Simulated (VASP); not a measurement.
Here is a VASP 6.6.1 calculation.

File INCAR:

```
PREC     = Accurate       # precision mode
ENCUT    = 520            # plane-wave cutoff, eV
EDIFF    = 1E-6           # SCF threshold, eV
ISMEAR   = -1             # smearing method
SIGMA    = 0.05           # smearing width, eV
LREAL    = False          # projectors in reciprocal space
LASPH    = True           # aspherical terms in the spheres
NELM     = 120            # most SCF steps
ALGO     = Normal         # electronic algorithm
ISIF     = 2              # what is computed and relaxed
LWAVE    = False          # write WAVECAR
LCHARG   = False          # write CHGCAR
GGA      = PE             # functional
NBANDS   = 39             # bands
GGA_COMPAT= False
```

Contents of KPOINTS:

```
regular mesh
0
Gamma
  2 3 3
```

File POSCAR:

```
Hf2Os5
1.0
    7.9471220000      0.0000000000      0.0000000000
    0.0000000000      3.9735610000      0.0000000000
    0.0000000000      0.0000000000      3.9735610000
Hf Os
2 5
Direct
    0.0000000000      0.0000000000      0.0000000000
    0.5000000000      0.0000000000      0.0000000000
    0.0895847579      0.5004702331      0.4076285730
    0.2500000629      0.0000000000      0.5000001258
    0.7500000629      0.5000001258      0.0000000000
    0.7500000629      0.0000000000      0.5000001258
    0.5000000000      0.5000001258      0.5000001258
```

Potentials or basis: VASP PAW PBE potentials, release 64 (Hf_pv, Os).

Run with:

```bash
$ cat potpaw_PBE.64/Hf_pv/POTCAR potpaw_PBE.64/Os/POTCAR > POTCAR
$ mpirun -np 1 vasp_std > vasp.out
```

Problem. What does it give for the pressure?

Solution. -2.5 GPa.

Problem. Predict the band gap on the k mesh.

Solution. Zero (bands 30 and 31 overlap by 0.74 eV).

Problem. Estimate the largest force.

Solution. 2.815 eV/Å.

Forces on the atoms (eV/Å):
```
Hf  -0.640  0.007 -1.968
Hf  -0.472  0.000  0.106
Os  -1.995 -0.033  1.986
Os   2.639  0.027 -0.098
Os   0.058  0.001  0.221
Os   0.147 -0.002 -0.003
Os   0.263  0.000 -0.244
```

Caveat: the k points lie up to 0.53 Å⁻¹ apart, too coarse for converged energies and pressures of a metal; spin-orbit coupling is left out, which moves the levels of the heavy elements; forces of over 1 eV/Å act on the atoms, so gaps and moduli don't describe the material at rest.

The PBE single point behind this (7 atoms in its input) took 79 s (wall time) on one MPI rank of Intel Xeon 8481C. The host was shared with other jobs.
